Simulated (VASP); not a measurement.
**Cl: electric field gradients with PBE**

The system is Cl.

```
CELL_PARAMETERS angstrom
2.83642 0.00000 0.00000
0.00000 2.83642 0.00000
0.00000 0.00000 2.83642
ATOMIC_POSITIONS crystal
Cl 0.00000 0.00000 0.00000
```

| Property | Result |
| --- | --- |
| Program | VASP 6.6.1 |
| Task | electric field gradients |
| Functional | PBE |
| Potentials or basis | VASP PAW PBE potentials, release 64 (Cl) |
| Cutoff | 520 eV |
| k mesh | 18 × 18 × 18 |
| Occupations | fermi-dirac, width 0.05 eV |
| Spin | no spin polarisation |
| Dipole correction | no |
| Further INCAR settings | ALGO = Normal; EDIFF = 1e-08; NBANDS = 10 |

| Quantity | Value |
| --- | --- |
| Pressure | 0.8 GPa |
| Band gap on the k mesh | zero (an odd number of electrons rules out a gap without spin polarisation) |
| Largest electric field gradient by atom | under 0.05 V/Å² on every atom |

Levels at points of the mesh, in eV from the Fermi level:
```csv
k point,band 1,band 2,band 3,band 4,band 5,band 6,band 7,band 8,band 9
"(0.00, 0.00, 0.00)",-15.91,-0.13,-0.13,-0.13,8.29,10.20,10.20,20.81,20.81
"(0.50, 0.00, 0.00)",-14.76,-5.20,0.49,0.49,11.75,11.80,13.38,15.18,15.18
"(0.50, 0.50, 0.00)",-13.68,-4.03,-4.03,1.04,6.46,13.63,16.60,16.60,18.50
"(0.50, 0.50, 0.50)",-12.66,-3.06,-3.06,-3.06,8.93,8.93,8.93,14.32,24.82
```

Run time: 21 s on 1 thread of Oxide Virtual Turin-like Processor, with other jobs on the host, peak memory 0.13 GiB.

Caveat: an odd number of electrons without spin polarisation forces a metal; a magnetic or distorted state may lie lower.
